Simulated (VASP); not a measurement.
# La36HO54 (a cell with a defect) in VASP: further runs, part 2 of 2

VASP 6.6.1. The steps go on from the part before.

### Step 3. Single point, PBE

The input, INCAR:

```
SYSTEM = La36HO54
ALGO = Normal ; EDIFF = 1E-7
ENCUT = 520 ; GGA = PE
ISIF = 2 ; ISMEAR = -1
LASPH = .True. ; LCHARG = .False.
LREAL = Auto ; LWAVE = .False.
NBANDS = 412 ; NELECT = 722.0
NELM = 100 ; PREC = Accurate
SIGMA = 0.01
```

The input, KPOINTS:

```
k-points
0
Gamma
  1 1 1
  0 0 0
```

The input, POSCAR:

```
La36HO54
1.0
   11.8217180600     -0.0000000900      0.0000000000
   -5.9108589500     10.2379082000      0.0000000000
    0.0000000000      0.0000000000     12.3757188400
La O H
36 54 1
Direct
    0.2273582460      0.1161188396      0.3726031643
    0.1155614661      0.2264774176      0.1270815070
    0.2210276976      0.1125755376      0.8789200967
    0.1130660830      0.2205888123      0.6210632368
    0.2218157114      0.4410400964      0.3743156305
    0.1111047706      0.5580610705      0.1232793036
    0.2228005952      0.4440872033      0.8735714781
    0.1132195654      0.5580364561      0.6221830909
    0.2223717709      0.7784172181      0.3775223937
    0.1127449271      0.8877616240      0.1234410720
    0.2222328895      0.7782128795      0.8769661900
    0.1119492248      0.8923542614      0.6257491060
    0.5583735892      0.1110368474      0.3766889875
    0.4421783751      0.2209799107      0.1250667553
    0.5580316838      0.1126406906      0.8776250608
    0.4442035926      0.2223368285      0.6259211364
    0.5490891118      0.4372509464      0.3756639966
    0.4373828728      0.5478650453      0.1228958107
    0.5573077966      0.4476751462      0.8786961097
    0.4480311755      0.5569762816      0.6198719524
    0.5596703695      0.7876410779      0.3812210071
    0.4462880262      0.8874888173      0.1242975071
    0.5584816053      0.7782564460      0.8749545089
    0.4402919997      0.8879663562      0.6251584332
    0.8878257733      0.1122968733      0.3766640193
    0.7787777770      0.2220131325      0.1224938947
    0.8926047129      0.1113046785      0.8744338119
    0.7785786576      0.2216324884      0.6232379791
    0.8884614479      0.4459351452      0.3758107355
    0.7872925630      0.5591115840      0.1195901441
    0.8882149302      0.4400092277      0.8747952454
    0.7789668024      0.5584551999      0.6247184588
    0.8888364835      0.7753239163      0.3757937668
    0.7749566406      0.8877756952      0.1245770868
    0.8884094363      0.7812053912      0.8781956136
    0.7819854075      0.8877019497      0.6221524664
    0.2197806565      0.1063283630      0.1735334349
    0.1057941775      0.2187698860      0.3257136860
   -0.0014960139      0.0043635867     -0.0048751916
    0.2235756833      0.1106126367      0.6833018033
    0.1112005148      0.2233963194      0.8171390390
    0.0044763079     -0.0019356493      0.5050970437
    0.2191446471      0.4516391366      0.1804883441
    0.1105986546      0.5566964363      0.3243370387
    0.0016069995      0.3325475218     -0.0021378960
    0.2267882219      0.4463521191      0.6698114354
    0.1128396608      0.5558971519      0.8216317073
    0.0007061275      0.3351749140      0.4973401610
    0.2243623326      0.7787895598      0.1765918431
    0.1117661315      0.8899146029      0.3218405372
    0.0030886419      0.6660504145      0.0030510551
    0.2187988801      0.7795130474      0.6817943353
    0.1126725274      0.8911378020      0.8288124619
   -0.0052081288      0.6652572837      0.4976671723
    0.5571561923      0.1098868078      0.1753930441
    0.4518462514      0.2188128665      0.3184657838
    0.3359948018      0.0003760563      0.0025250250
    0.5564419158      0.1126889427      0.6785255959
    0.4465428794      0.2262336207      0.8299216500
    0.3335689693      0.0019134797      0.5022324828
    0.5661693791      0.4493314416      0.1374071294
    0.4501777095      0.5662605024      0.3706393996
    0.3176224904      0.3351021480     -0.0019675625
    0.5558317618      0.4461979890      0.6785067687
    0.4463192162      0.5554302626      0.8211249893
    0.3337666242      0.3149310354      0.5026519332
    0.5512829561      0.7680160728      0.1844065003
    0.4444727370      0.8902084158      0.3217662789
    0.3362940588      0.6629407978      0.0015467384
    0.5556341289      0.7765800293      0.6706719106
    0.4439483645      0.8880926516      0.8233704346
    0.3221889087      0.6825276114      0.5075932220
    0.8896171393      0.1108598610      0.1780097810
    0.7790935297      0.2240376672      0.3231748436
    0.6651583806     -0.0067895647      0.0026232012
    0.8913936282      0.1121607127      0.6716670852
    0.7796789931      0.2184160110      0.8187692473
    0.6664101499      0.0030658665      0.4968503308
    0.8903858663      0.4440112171      0.1781683980
    0.7702519902      0.5519530903      0.3163651381
    0.6812828945      0.3225479265     -0.0069229918
    0.8884299419      0.4433686053      0.6765144803
    0.7771261646      0.5552186989      0.8288650649
    0.6626685236      0.3355553686      0.4978998052
    0.8898925354      0.7793873440      0.1744182320
    0.7795676197      0.8894649075      0.3255376154
    0.6726827164      0.6873551631     -0.0086479825
    0.8932965290      0.7789946857      0.6838330047
    0.7792606331      0.8922365674      0.8168028969
    0.6907359163      0.6741002095      0.5095362202
    0.3600233430      0.3624348802      0.2529217931
```

Potentials or basis: VASP PAW PBE potentials, release 64 (La, O, H).

Run with:

```
cat potpaw_PBE.64/La/POTCAR potpaw_PBE.64/O/POTCAR potpaw_PBE.64/H/POTCAR > POTCAR
mpirun -np 1 vasp_gam > vasp.out
```

Wall time 64 min (1 thread of Oxide Virtual Turin-like, shared host); peak memory 1.5 GiB.

It converged, with:

| Item | Value |
| --- | --- |
| Free energy | -746.9697 eV |
| Largest force | 0.284 eV/Å |

Forces in eV/Å, atoms in the order of the input:
```
La   0.004  0.016 -0.027
La   0.008  0.012  0.020
La  -0.003  0.005 -0.017
La   0.009  0.003  0.020
La   0.007 -0.008 -0.018
La  -0.001  0.010  0.013
La   0.015  0.013 -0.001
La   0.011  0.000  0.012
La   0.008  0.003 -0.023
La  -0.006  0.000  0.014
La  -0.016  0.004 -0.015
La   0.007 -0.001 -0.003
La   0.009  0.002 -0.013
La  -0.005  0.006  0.007
La  -0.010  0.004 -0.014
La   0.003  0.017 -0.003
La  -0.018 -0.006 -0.131
La   0.004 -0.019  0.091
La   0.004  0.013 -0.036
La   0.003  0.010  0.017
La   0.002  0.007 -0.029
La  -0.004  0.007  0.006
La   0.000 -0.008 -0.001
La   0.008 -0.005  0.015
La   0.001 -0.004 -0.014
La   0.000  0.006  0.021
La   0.000  0.006  0.004
La   0.008 -0.006  0.020
La   0.006 -0.001 -0.010
La   0.000  0.000  0.017
La  -0.002  0.010 -0.015
La  -0.006 -0.004 -0.001
La   0.004  0.003 -0.012
La  -0.002  0.010  0.011
La  -0.004  0.002 -0.019
La   0.005 -0.004  0.019
O   -0.008 -0.011 -0.006
O   -0.011 -0.015  0.002
O    0.009 -0.008 -0.005
O    0.000  0.012 -0.018
O    0.015  0.009  0.024
O   -0.009  0.001  0.007
O   -0.017 -0.007  0.000
O    0.000  0.005  0.013
O   -0.007  0.006 -0.003
O    0.005  0.004 -0.004
O    0.003 -0.002 -0.004
O   -0.003 -0.008  0.019
O    0.005 -0.002 -0.005
O   -0.001  0.001  0.004
O    0.000  0.009 -0.019
O    0.005  0.005 -0.013
O    0.010 -0.005 -0.007
O    0.004  0.011  0.013
O    0.005  0.004 -0.015
O   -0.001 -0.024  0.011
O   -0.004 -0.005 -0.024
O   -0.001  0.002  0.004
O    0.002  0.003 -0.002
O    0.006 -0.002  0.008
O   -0.007  0.020  0.283
O    0.016 -0.001 -0.216
O    0.062  0.032  0.019
O    0.005 -0.001  0.030
O   -0.007  0.007 -0.034
O   -0.008  0.050 -0.011
O    0.008  0.032 -0.024
O    0.001 -0.005 -0.002
O    0.005 -0.009 -0.019
O   -0.002 -0.007  0.009
O    0.012  0.006  0.006
O    0.053 -0.020  0.005
O   -0.001  0.001 -0.011
O   -0.004  0.003  0.000
O    0.005  0.008 -0.010
O   -0.011  0.009  0.016
O   -0.004  0.006  0.025
O    0.007  0.006  0.015
O    0.000 -0.001 -0.002
O    0.036  0.029  0.031
O   -0.059  0.041  0.007
O   -0.001  0.010 -0.005
O   -0.004 -0.004 -0.017
O   -0.006 -0.005  0.014
O    0.002  0.005 -0.004
O    0.002  0.003 -0.004
O    0.018 -0.065 -0.011
O   -0.008 -0.004 -0.015
O    0.002 -0.015  0.023
O   -0.058 -0.006  0.013
H   -0.112 -0.209  0.003
```

Levels at points of the mesh, in eV from the Fermi level:
```tsv
k point	band 358	band 359	band 360	band 361	band 362	band 363	band 364	band 365
(0.00, 0.00, 0.00)	-1.03	-1.01	-0.97	-0.30	2.91	2.92	3.02	3.03
```

Caveat: the k points lie up to 0.61 Å⁻¹ apart; the cell carries a net charge on a neutralising background, which shifts energy and pressure; the cell is charged against a uniform background, so pressure and absolute levels hang on convention; spin-orbit coupling is left out, which moves the levels of the heavy elements.
